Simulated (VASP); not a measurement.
# Ag (Pm-3m) in VASP: notebook

Ag is run at these levels: PBEsol; tasks: relaxation of cell and atoms, single point.

Program: VASP 6.6.1. These are calculated values, not measurements. Logs are shortened: lines on timing, memory, paths and dates and some standing lists are left out, and cuts for length are marked.

### Step 1. The cell of the first run

The structure is cubic, space group Pm-3m (No. 221). The conventional cell has a = 2.589 Å, b = 2.589 Å, c = 2.589 Å, α = 90.00°, β = 90.00°, γ = 90.00°. Within 3.4 Å of Ag (site symmetry m-3m) lie 6 Ag at 2.59 Å.

This isn't the form of Ag at room conditions, which is fcc.

### Step 2. Relaxation of cell and atoms, PBEsol, target pressure 13 GPa, at which the enthalpy is minimised

INCAR

```
PREC     = Accurate       # precision mode
ENCUT    = 500            # plane-wave cutoff, eV
EDIFF    = 1E-7           # SCF threshold, eV
ISMEAR   = -1             # smearing method
SIGMA    = 0.05           # smearing width, eV
LREAL    = False          # projectors in reciprocal space
LASPH    = True           # aspherical terms in the spheres
NELM     = 120            # most SCF steps
ALGO     = Normal         # electronic algorithm
ISIF     = 3              # what is computed and relaxed
LWAVE    = False          # write WAVECAR
LCHARG   = False          # write CHGCAR
GGA      = PS             # functional
IBRION   = 2              # ionic algorithm
NSW      = 32             # ionic steps
EDIFFG   = -0.005         # ionic threshold
PSTRESS  = 130.0        
GGA_COMPAT= False        
NELMIN   = 4
```

KPOINTS

```
regular mesh
0
Gamma
  15 15 15
```

POSCAR

```
Ag
1.0
    2.5893429779      0.0000000000      0.0000000000
    0.0000000000      2.5893429779      0.0000000000
    0.0000000000      0.0000000000      2.5893429779
Ag
1
Direct
    0.0000000000      0.0000000000      0.0000000000
```

Potentials or basis: VASP PAW PBE potentials, release 64 (Ag).

Started as:

```sh
$ cat potpaw_PBE.64/Ag/POTCAR > POTCAR
$ mpirun -np 1 vasp_std > vasp.out
```

OUTCAR:

```text
PREC = Accurate
   ENCUT = 500
   EDIFF = 1E-7
   ISMEAR = -1
   LREAL = False
   LASPH = True
   NELM = 120
   ISIF = 3
   GGA = PS
   IBRION = 2
   NSW = 32
   EDIFFG = -0.005
   PSTRESS = 130.0
   NELMIN = 4

 ion  position               nearest neighbor table
   1  0.000  0.000  0.000-

  LATTYP: Found a simple cubic cell.
 ALAT       =     2.5893429779

  Lattice vectors:

 A1 = (   2.5893429779,   0.0000000000,   0.0000000000)
 A2 = (   0.0000000000,   2.5893429779,   0.0000000000)
 A3 = (   0.0000000000,   0.0000000000,   2.5893429779)

Analysis of symmetry for initial positions (statically):
=====================================================================
 Subroutine PRICEL returns:
 Original cell was already a primitive cell.

 Routine SETGRP: Setting up the symmetry group for a
 simple cubic supercell.

 Subroutine GETGRP returns: Found 48 space group operations
 (whereof 48 operations were pure point group operations)
 out of a pool of 48 trial point group operations.

The static configuration has the point symmetry O_h .

Analysis of symmetry for dynamics (positions and initial velocities):
=====================================================================
 Subroutine PRICEL returns:
 Original cell was already a primitive cell.

 Routine SETGRP: Setting up the symmetry group for a
 simple cubic supercell.

 Subroutine GETGRP returns: Found 48 space group operations
 (whereof 48 operations were pure point group operations)
 out of a pool of 48 trial point group operations.

The dynamic configuration has the point symmetry O_h .

 Subroutine INISYM returns: Found 48 space group operations
 (whereof 48 operations are pure point group operations),
 and found     1 'primitive' translations

----------------------------------------------------------------------------------------

                                     Primitive cell

  volume of cell :      17.3608

  direct lattice vectors                    reciprocal lattice vectors
     2.589342978  0.000000000  0.000000000     0.386198356  0.000000000  0.000000000
     0.000000000  2.589342978  0.000000000     0.000000000  0.386198356  0.000000000
[... 91 lines left out ...]
   POTIM  = 0.5000    time-step for ionic-motion
   TEBEG  =    0.0;   TEEND  =   0.0 temperature during run
   PSTRESS=  130.0 pullay stress
   NELECT =      11.0000    total number of electrons
   NUPDOWN=      -1.0000    fix difference up-down
   EMIN   =  10.00;   EMAX   =-10.00  energy-range for DOS
   EFERMI =   0.00;   METHOD = LEGACY
   ISMEAR =    -1;   SIGMA  =   0.05  broadening in eV -4-tet -1-fermi 0-gaus
   EFERMI_NEDOS =   21; number of points for ismear=-14 and -15
   IALGO  =     38    algorithm
   IMIX   =      4    mixing-type and parameters
     AMIX     =   0.40;   BMIX     =  1.00
     AMIX_MAG =   1.60;   BMIX_MAG =  1.00
  volume/ion in A,a.u.               =      17.36       117.16
  Fermi-wavevector in a.u.,A,eV,Ry     =   1.406100  2.657143 26.900305  1.977117
  Thomas-Fermi vector in A             =   2.528494
   LORBIT       =      0    0 simple, 1 ext, 2 COOP (PROOUT), +10 PAW based schemes
   GGA     = PS    functional components
   LHFCALC =     F    Hartree Fock is set to
   AEXX    =    0.0000 exact exchange contribution
   IVDW    =     0    specifies the selected vdW correction
   LEPSILON=     F    determine dielectric tensor
   LRPA    =     F    only Hartree local field effects (RPA)
 conjugate gradient relaxation of ions
 non-spin polarized calculation
  energy-cutoff  :      500.00
  volume of cell :       17.36
 maximum number of plane-waves:       461
 NGX is ok and might be reduce to    20

--------------------------------------- Ionic step        1  -------------------------------------------

 number of electron      11.0000004 magnetization

 Free energy of the ion-electron system (eV)
  ---------------------------------------------------
  ext. energy  EPLUGINS =         0.00000000
  ---------------------------------------------------
  free energy    TOTEN  =        -2.84305985 eV

  energy without entropy =       -2.84090809  energy(sigma->0) =       -2.84198397

------------------------ aborting loop because EDIFF is reached ----------------------------------------

  FORCE on cell =-STRESS in cart. coord.  units (eV):
  Direction    XX          YY          ZZ          XY          YZ          ZX
  --------------------------------------------------------------------------------------
  -------------------------------------------------------------------------------------
  Total        1.3740017      1.3740017      1.3740017      0.0000000      0.0000000     -0.0000000
  in kB      126.8028765    126.8028765    126.8028765      0.0000000      0.0000000     -0.0000000
  external PRESSURE =      -3.1971235 kB  Pullay stress =     130.0000000 kB
[... 61 lines left out ...]
--------------------------------------- Ionic step        3  -------------------------------------------

 number of electron      11.0000003 magnetization

 Free energy of the ion-electron system (eV)
  ---------------------------------------------------
  ext. energy  EPLUGINS =         0.00000000
  ---------------------------------------------------
  free energy    TOTEN  =        -2.84019830 eV

  energy without entropy =       -2.83804411  energy(sigma->0) =       -2.83912121

 E-fermi :   7.8306     XC(G=0): -12.2219

 val. band max:        7.7909074877   @ k =   0.4667   0.1333   0.0667
 cond. band min:       8.0962253185   @ k =   0.4000   0.2000   0.2000
 fundamental gap:      0.3053178308
 Fermi energy:         7.8306452924

 k-point     1 :       0.0000    0.0000    0.0000
  band No.  band energies     occupation
      1       0.3708      2.00000
      2       1.2746      2.00000
      3       1.2746      2.00000
      4       5.2407      2.00000
      5       5.2407      2.00000
      6       5.2407      2.00000
      7      23.1791      0.00000
      8      23.1791      0.00000
      9      23.1791      0.00000
[... 265 lines left out ...]
 k-point    24 :       0.3333    0.2000    0.0000
  band No.  band energies     occupation
      1       1.7986      2.00000
      2       2.5987      2.00000
      3       3.1473      2.00000
      4       4.2951      2.00000
      5       4.8794      2.00000
      6       5.6227      2.00000
      7      14.6357      0.00000
      8      20.8957      0.00000
      9      26.8799      0.00000

 [... further k-points ...]

------------------------ aborting loop because EDIFF is reached ----------------------------------------

  FORCE on cell =-STRESS in cart. coord.  units (eV):
  Direction    XX          YY          ZZ          XY          YZ          ZX
  --------------------------------------------------------------------------------------
  -------------------------------------------------------------------------------------
  Total        1.4068676      1.4068676      1.4068676      0.0000000      0.0000000      0.0000000
  in kB      130.1037172    130.1037172    130.1037172      0.0000000      0.0000000      0.0000000
  external PRESSURE =       0.1037172 kB  Pullay stress =     130.0000000 kB
[... 20 lines left out ...]
  energy  without entropy=       -2.8380441099  energy(sigma->0) =       -2.83912121

  enthalpy is  TOTEN    =        -1.4344521992 eV   P V=        1.4057461051

 reached required accuracy - stopping structural energy minimisation
```

OSZICAR:

```text
N       E                     dE             d eps       ncg     rms          rms(c)
DAV:   1     0.432787654855E+02    0.43279E+02   -0.56061E+03  2256   0.107E+03
DAV:   2    -0.276154366047E+01   -0.46040E+02   -0.44064E+02  2243   0.204E+02
[... 17 lines left out ...]
   2 F= -.14343808E+01 E0= -.14333023E+01  d E =0.341744E-04
       N       E                     dE             d eps       ncg     rms          rms(c)
DAV:   1    -0.284148680032E+01   -0.55120E-02   -0.24464E-02  2211   0.196E+00    0.227E-01
DAV:   2    -0.284024452509E+01    0.12423E-02   -0.52877E-03  2195   0.804E-01    0.734E-02
DAV:   3    -0.284020817504E+01    0.36350E-04   -0.95157E-05  2260   0.987E-02    0.486E-02
DAV:   4    -0.284019823192E+01    0.99431E-05   -0.13960E-05  2233   0.336E-02    0.212E-03
DAV:   5    -0.284019830435E+01   -0.72427E-07   -0.25372E-07  2215   0.521E-03
   3 F= -.14344522E+01 E0= -.14333751E+01  d E =-.371949E-04
```

CONTCAR:

```text
Ag
   1.00000000000000
     2.5875656247281635    0.0000000000000000   -0.0000000000000000
     0.0000000000000000    2.5875656247281635    0.0000000000000000
    -0.0000000000000000    0.0000000000000000    2.5875656247281635
  Ag
     1
Direct
     0.0000000000000000    0.0000000000000000    0.0000000000000000

  0.00000000E+00  0.00000000E+00  0.00000000E+00
```

Run time: 28 s. Hardware: 1 thread of Intel Xeon (Emerald Rapids), shared host; peak memory 0.14 GiB.

Results:

* Free energy: -2.8402 eV
* Relaxed volume: 17.33 Å³/atom
* Relaxed cell: a = 2.588 Å, b = 2.588 Å, c = 2.588 Å, α = 90.00°, β = 90.00°, γ = 90.00°
* Space group after relaxing (to 0.1 Å): Pm-3m (No. 221)
* Energy change on relaxing (the run minimises the enthalpy): +2.9 meV/atom
* Ionic steps: 3
* Pressure after relaxing: 13.0 GPa
* Band gap on the k mesh: zero (an odd number of electrons rules out a gap without spin polarisation)

Step by step:
```csv
step,energy change (eV),largest force (eV/Å),pressure (GPa),volume (Å³)
1,0.0000,0.0000,12.68,17.36
2,0.0071,0.0000,13.43,17.27
3,0.0029,0.0000,13.01,17.33
```

Final structure:
```xyz
1
Lattice="2.5876 0.0000 0.0000 0.0000 2.5876 0.0000 0.0000 0.0000 2.5876" Properties=species:S:1:pos:R:3 pbc="T T T"
Ag    0.0000    0.0000    0.0000
```

Caveat: the cell is relaxed towards a set pressure, so the run minimises the enthalpy, not the energy; the PAW data sets were made with another functional, which shifts forces and pressure a little.

[end of part 1 of 2]

The gap in the log of VASP goes by the Fermi energy; the results here count the filled bands.